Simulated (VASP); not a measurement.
# FeAs (Fm-3m) in VASP: single point with LDA+U

Aim: the single point of FeAs with LDA+U.

All numbers are computed with VASP 6.6.1; they aren't measurements. Logs are shortened: lines on timing, memory, paths and dates and some standing lists are left out, and cuts for length are marked.

### 1 The cell of the first run

The structure is cubic, space group Fm-3m (No. 225). Conventional cell: a = 5.204 Å, b = 5.204 Å, c = 5.204 Å, α = 90.00°, β = 90.00°, γ = 90.00°. Fe (site symmetry m-3m) has 6 As at 2.60 Å within 3.4 Å. Within 3.4 Å of As (site symmetry m-3m) lie 6 Fe at 2.60 Å.

### 2 Single point, LDA+U, collinear spin

File INCAR:

```
SYSTEM = FeAs
  PREC = Accurate
  ENCUT = 600
  EDIFF = 1E-6
  ISMEAR = -1
  SIGMA = 0.098
  LREAL = .False.
  LASPH = .True.
  NELM = 200
  ALGO = Normal
  ISIF = 2
  LWAVE = .False.
  LCHARG = .False.
  ISPIN = 2
  MAGMOM = 0.05 0
  LORBIT = 11
  LMAXMIX = 4
  LDAU = .True.
  LDAUTYPE = 2
  LDAUL = 2 -1
  LDAUU = 5.15 0
  LDAUJ = 0 0
  LDAUPRINT = 1
  NBANDS = 18
  GGA_COMPAT = .False.
```

File KPOINTS:

```
Automatic mesh
0
Gamma
  8 8 8
  0 0 0
```

File POSCAR:

```
FeAs
1.0
    0.0000000000      2.6017990700      2.6017990700
    2.6017990700      0.0000000000      2.6017990700
    2.6017990700      2.6017990700      0.0000000000
Fe As
1 1
Direct
    0.0000000000      0.0000000000      0.0000000000
    0.5000000000      0.5000000000      0.5000000000
```

Potentials or basis: VASP PAW LDA potentials, release 64 (Fe, As).

The run is started by

```sh
$ cat potpaw_LDA.64/Fe/POTCAR potpaw_LDA.64/As/POTCAR > POTCAR
$ mpirun -np 1 vasp_std > vasp.out
```

OUTCAR:

```text
SYSTEM = FeAs
   PREC = Accurate
   ENCUT = 600
   EDIFF = 1E-6
   ISMEAR = -1
   LREAL = .False.
   LASPH = .True.
   NELM = 200
   ISIF = 2
   ISPIN = 2
   LORBIT = 11

 ion  position               nearest neighbor table
   1  0.000  0.000  0.000-   2 2.60   2 2.60   2 2.60   2 2.60   2 2.60   2 2.60
   2  0.500  0.500  0.500-   1 2.60   1 2.60   1 2.60   1 2.60   1 2.60   1 2.60

  LATTYP: Found a face centered cubic cell.
 ALAT       =     5.2035981400

  Lattice vectors:

 A1 = (   0.0000000000,   2.6017990700,   2.6017990700)
 A2 = (   2.6017990700,   0.0000000000,   2.6017990700)
 A3 = (   2.6017990700,   2.6017990700,   0.0000000000)

Analysis of symmetry for initial positions (statically):
=====================================================================
 Subroutine PRICEL returns:
 Original cell was already a primitive cell.

 Routine SETGRP: Setting up the symmetry group for a
 face centered cubic supercell.

 Subroutine GETGRP returns: Found 48 space group operations
 (whereof 48 operations were pure point group operations)
 out of a pool of 48 trial point group operations.

The static configuration has the point symmetry O_h .

Analysis of symmetry for dynamics (positions and initial velocities):
=====================================================================
 Subroutine PRICEL returns:
 Original cell was already a primitive cell.

 Routine SETGRP: Setting up the symmetry group for a
 face centered cubic supercell.

 Subroutine GETGRP returns: Found 48 space group operations
 (whereof 48 operations were pure point group operations)
 out of a pool of 48 trial point group operations.

The dynamic configuration has the point symmetry O_h .

Analysis of structural, dynamic, and magnetic symmetry:
=====================================================================
 Subroutine PRICEL returns:
 Original cell was already a primitive cell.

 Routine SETGRP: Setting up the symmetry group for a
 face centered cubic supercell.

 Subroutine GETGRP returns: Found 48 space group operations
 (whereof 48 operations were pure point group operations)
 out of a pool of 48 trial point group operations.

The overall configuration has the point symmetry O_h .

 Subroutine INISYM returns: Found 48 space group operations
 (whereof 48 operations are pure point group operations),
 and found     1 'primitive' translations

----------------------------------------------------------------------------------------

                                     Primitive cell

  volume of cell :      35.2250

  direct lattice vectors                    reciprocal lattice vectors
     0.000000000  2.601799070  2.601799070    -0.192174717  0.192174717  0.192174717
     2.601799070  0.000000000  2.601799070     0.192174717 -0.192174717  0.192174717
     2.601799070  2.601799070  0.000000000     0.192174717  0.192174717 -0.192174717

  length of vectors
     3.679499531  3.679499531  3.679499531     0.332856374  0.332856374  0.332856374

  position of ions in fractional coordinates (direct lattice)
     0.000000000  0.000000000  0.000000000
     0.500000000  0.500000000  0.500000000

  ion indices of the primitive-cell ions
   primitive index   ion index
                 1           1
                 2           2

----------------------------------------------------------------------------------------

 KPOINTS: Automatic mesh

Automatic generation of k-mesh.
 Grid dimensions read from file:
 generate k-points for:    8    8    8

 Generating k-lattice:

  Cartesian coordinates                     Fractional coordinates (reciprocal lattice)
    -0.024021840  0.024021840  0.024021840     0.125000000  0.000000000  0.000000000
     0.024021840 -0.024021840  0.024021840     0.000000000  0.125000000  0.000000000
[... 59 lines left out ...]
   LREAL  =      F    real-space projection
   EDIFFG = 0.1E-04   stopping-criterion for IOM
   NSW    =      0    number of steps for IOM
   IBRION =     -1    ionic relax: 0-MD 1-quasi-New 2-CG
   NFREE  =      0    steps in history (QN), initial steepest desc. (CG)
   ISIF   =      2    stress and relaxation
   ISYM   =      2    0-nonsym 1-usesym 2-fastsym
   POTIM  = 0.5000    time-step for ionic-motion
   TEBEG  =    0.0;   TEEND  =   0.0 temperature during run
   PSTRESS=    0.0 pullay stress
   NELECT =      13.0000    total number of electrons
   NUPDOWN=      -1.0000    fix difference up-down
   EMIN   =  10.00;   EMAX   =-10.00  energy-range for DOS
   EFERMI =   0.00;   METHOD = LEGACY
   ISMEAR =    -1;   SIGMA  =   0.10  broadening in eV -4-tet -1-fermi 0-gaus
   EFERMI_NEDOS =   21; number of points for ismear=-14 and -15
   IALGO  =     38    algorithm
   IMIX   =      4    mixing-type and parameters
     AMIX     =   0.40;   BMIX     =  1.00
     AMIX_MAG =   1.60;   BMIX_MAG =  1.00
  volume/ion in A,a.u.               =      17.61       118.86
  Fermi-wavevector in a.u.,A,eV,Ry     =   1.174281  2.219070 18.761575  1.378937
  Thomas-Fermi vector in A             =   2.310681
   LORBIT       =     11    0 simple, 1 ext, 2 COOP (PROOUT), +10 PAW based schemes
 LDA+U is selected, type is set to LDAUTYPE =  2
   angular momentum for each species LDAUL =     2   -1
   U (eV)           for each species LDAUU =   5.2  0.0
   J (eV)           for each species LDAUJ =   0.0  0.0
   GGA     = CA    functional components
   LHFCALC =     F    Hartree Fock is set to
   AEXX    =    0.0000 exact exchange contribution
   IVDW    =     0    specifies the selected vdW correction
   LEPSILON=     F    determine dielectric tensor
   LRPA    =     F    only Hartree local field effects (RPA)
 spin polarized calculation
  energy-cutoff  :      600.00
  volume of cell :       35.23
 maximum number of plane-waves:      1243
 NGX is ok and might be reduce to    30

 number of electron      13.0000005 magnetization       0.0098384

atom =   1  type =  1  l = 2

 onsite density matrix

spin component  1

  0.8810  0.0000 -0.0000 -0.0000  0.0000
  0.0000  0.8810 -0.0000 -0.0000  0.0000
 -0.0000 -0.0000  0.1392 -0.0000  0.0000
 -0.0000 -0.0000 -0.0000  0.8810 -0.0000
  0.0000  0.0000  0.0000 -0.0000  0.1392

spin component  2

  0.6994  0.0000  0.0000  0.0000 -0.0000
  0.0000  0.6994  0.0000 -0.0000 -0.0000
  0.0000  0.0000  0.7461  0.0000 -0.0000
  0.0000 -0.0000  0.0000  0.6994 -0.0000
 -0.0000 -0.0000 -0.0000 -0.0000  0.7461

 occupancies and eigenvectors

  o =  0.1392  v =  0.0000  0.0000  0.9996  0.0000  0.0265  0.0000  0.0000  0.0000  0.0000  0.0000      0.0000  0.0000  0.0000  0.0000  0.0000  0.0000  0.0000  0.0000  0.0000  0.0000
  o =  0.1392  v =  0.0000  0.0000  0.0265  0.0000 -0.9996  0.0000  0.0000  0.0000  0.0000  0.0000      0.0000  0.0000  0.0000  0.0000  0.0000  0.0000  0.0000  0.0000  0.0000  0.0000
  o =  0.6994  v =  0.0000  0.0000  0.0000  0.0000  0.0000  0.0000 -0.6350  0.0000  0.7725  0.0000      0.0000  0.0000  0.0000  0.0000  0.0000  0.0000  0.0000  0.0000  0.0000  0.0000
  o =  0.6994  v =  0.0000  0.0000  0.0000  0.0000  0.0000  0.0000 -0.7725 -0.0000 -0.6350  0.0000      0.0000  0.0000  0.0000  0.0000  0.0000  0.0000  0.0000  0.0000  0.0000  0.0000
  o =  0.6994  v =  0.0000  0.0000  0.0000  0.0000  0.0000  1.0000  0.0000  0.0000  0.0000  0.0000      0.0000  0.0000  0.0000  0.0000  0.0000  0.0000  0.0000  0.0000  0.0000  0.0000
  o =  0.7461  v =  0.0000  0.0000  0.0000  0.0000  0.0000  0.0000  0.0000 -0.0005 -0.0000  1.0000      0.0000  0.0000  0.0000  0.0000  0.0000  0.0000  0.0000  0.0000  0.0000  0.0000
  o =  0.7461  v =  0.0000  0.0000  0.0000  0.0000  0.0000  0.0000  0.0000 -1.0000  0.0000 -0.0005      0.0000  0.0000  0.0000  0.0000  0.0000  0.0000  0.0000  0.0000  0.0000  0.0000
  o =  0.8810  v =  1.0000  0.0000  0.0000  0.0000  0.0000  0.0000  0.0000  0.0000  0.0000  0.0000      0.0000  0.0000  0.0000  0.0000  0.0000  0.0000  0.0000  0.0000  0.0000  0.0000
  o =  0.8810  v =  0.0000 -0.3243  0.0000 -0.9460 -0.0000  0.0000  0.0000  0.0000  0.0000  0.0000      0.0000  0.0000  0.0000  0.0000  0.0000  0.0000  0.0000  0.0000  0.0000  0.0000
  o =  0.8810  v =  0.0000 -0.9460 -0.0000  0.3243 -0.0000  0.0000  0.0000  0.0000  0.0000  0.0000      0.0000  0.0000  0.0000  0.0000  0.0000  0.0000  0.0000  0.0000  0.0000  0.0000

 number of electron      13.0000005 magnetization      -0.2403912

 Free energy of the ion-electron system (eV)
  ---------------------------------------------------
  ext. energy  EPLUGINS =         0.00000000
  ---------------------------------------------------
  free energy    TOTEN  =        -8.30969130 eV

  energy without entropy =       -8.20204026  energy(sigma->0) =       -8.25586578

 E-fermi :   3.9666     XC(G=0): -11.0497

 val. band max:        3.9658971857   @ k =   0.3750   0.0000   0.0000
 cond. band min:       3.9777367593   @ k =   0.5000   0.2500   0.1250
 fundamental gap:      0.0118395736
 Fermi energy:         3.9666212236

 spin component 1

 k-point     1 :       0.0000    0.0000    0.0000
  band No.  band energies     occupation
      1      -8.1943      1.00000
      2       2.3542      1.00000
      3       2.3542      1.00000
      4       2.3544      1.00000
      5       5.5473      0.00000
      6       5.5473      0.00000
[... 1001 lines left out ...]
     17      21.6471      0.00000
     18      25.4252      0.00000

 [... further k-points ...]
[... 5 lines left out ...]
  --------------------------------------------------------------------------------------
  -------------------------------------------------------------------------------------
  Total       -4.1528326     -4.1528326     -4.1528326      0.0000000     -0.0000000     -0.0000000
  in kB     -188.8877323   -188.8877323   -188.8877323      0.0000000     -0.0000000     -0.0000000
  external PRESSURE =    -188.8877323 kB  Pullay stress =       0.0000000 kB

 VOLUME and BASIS-vectors are now :
 -----------------------------------------------------------------------------
  energy-cutoff  :      600.00
  volume of cell :       35.23
      direct lattice vectors                 reciprocal lattice vectors
     0.000000000  2.601799070  2.601799070    -0.192174717  0.192174717  0.192174717
     2.601799070  0.000000000  2.601799070     0.192174717 -0.192174717  0.192174717
     2.601799070  2.601799070  0.000000000     0.192174717  0.192174717 -0.192174717

 POSITION                                       TOTAL-FORCE (eV/Angst)
 -----------------------------------------------------------------------------------
      0.00000      0.00000      0.00000         0.000000      0.000000      0.000000
      2.60180      2.60180      2.60180         0.000000     -0.000000     -0.000000
 -----------------------------------------------------------------------------------
    total drift:                               -0.000000      0.000000      0.000000

  FREE ENERGIE OF THE ION-ELECTRON SYSTEM (eV)
  ---------------------------------------------------
  free  energy   TOTEN  =        -8.3096912971 eV

  energy  without entropy=       -8.2020402645  energy(sigma->0) =       -8.25586578

 total charge

# of ion       s       p       d       tot
------------------------------------------
    1        0.332   0.272   6.485   7.089
    2        1.249   1.408   0.036   2.694
--------------------------------------------------
tot          1.581   1.681   6.521   9.783

 magnetization (x)

# of ion       s       p       d       tot
------------------------------------------
    1        0.006   0.026  -0.668  -0.636
    2        0.011   0.229  -0.008   0.232
--------------------------------------------------
tot          0.017   0.255  -0.675  -0.403
```

Wall time 3.4 min (1 thread of Intel Xeon 8259CL, shared host); peak memory 0.19 GiB.

Results:

```yaml
Free_energy: -8.3097 eV
Pressure: -18.9 GPa
Net_moment: -0.24 μB per cell
Site_moments: Fe -0.64; As +0.23 μB
Valence_electrons_inside_the_program's_atomic_spheres: Fe 7.09; As 2.69
```

Levels at points of the mesh, in eV from the Fermi level:
Spin up:
| k point | band 5 | band 6 | band 7 | band 8 | band 9 | band 10 |
| --- | --- | --- | --- | --- | --- | --- |
| (0.00, 0.00, 0.00) | 1.58 | 1.58 | 1.58 | 2.13 | 2.13 | 5.57 |
| (0.50, 0.00, 0.00) | -0.62 | -0.08 | -0.08 | 5.16 | 5.49 | 5.49 |
| (0.50, 0.50, 0.00) | -0.92 | -0.87 | -0.87 | 2.51 | 2.53 | 3.95 |
Spin down:
```
           k point  band 3  band 4  band 5  band 6  band 7  band 8  band 9  band 10
(0.00, 0.00, 0.00)   -1.69   -0.93   -0.93   -0.93    1.81    1.81    1.81     5.66
(0.50, 0.00, 0.00)   -2.83   -2.83   -0.46   -0.46    0.02    3.59    3.59     5.30
(0.50, 0.50, 0.00)   -1.57   -1.45   -0.69   -0.69   -0.46   -0.20   -0.20     2.89
```

Eigenvalues of the final occupation matrices:
```csv
site,spin,trace,eigenvalues
site 1 d,1,2.92,0.14 0.14 0.88 0.88 0.88
site 1 d,2,3.59,0.70 0.70 0.70 0.75 0.75
```

Caveat: the cell stands under tension; the U is typed as a test and isn't derived for this compound.
